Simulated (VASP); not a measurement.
# NaB: single point with PBEsol

NaB:

```xyz
2
Lattice="0.0000 2.6839 2.6839 2.6839 0.0000 2.6839 2.6839 2.6839 0.0000" Properties=species:S:1:pos:R:3 pbc="T T T"
Na    0.0000    0.0000    0.0000
B     2.6839    2.6839    2.6839
```

- Program: VASP 6.6.1
- Task: single point
- Functional: PBEsol
- Potentials or basis: VASP PAW PBE potentials, release 64 (Na_pv, B)
- Cutoff: 500 eV
- k mesh: 16 × 16 × 16
- Occupations: gaussian, width 0.15 eV
- Spin: no spin polarisation

```
Pressure               : -0.9 GPa
Band gap on the k mesh : zero (bands 5 and 6 overlap by 3.10 eV)
```

Levels at points of the mesh, in eV from the Fermi level:
```csv
k point,band 1,band 2,band 3,band 4,band 5,band 6,band 7,band 8,band 9,band 10
"(0.00, 0.00, 0.00)",-22.88,-22.88,-22.88,-7.16,2.41,2.41,2.41,7.42,10.14,10.14
"(0.50, 0.00, 0.00)",-22.93,-22.89,-22.89,-5.22,-1.97,1.79,1.79,6.96,10.26,10.26
"(0.50, 0.50, 0.00)",-22.92,-22.90,-22.90,-4.72,-1.47,0.99,0.99,5.95,6.82,11.48
```

Wall time 39 s on 1 thread of Intel Xeon 8481C, with other jobs on the host, peak memory 0.19 GiB.

Caveat: the PAW data sets were made with another functional, which shifts forces and pressure a little.
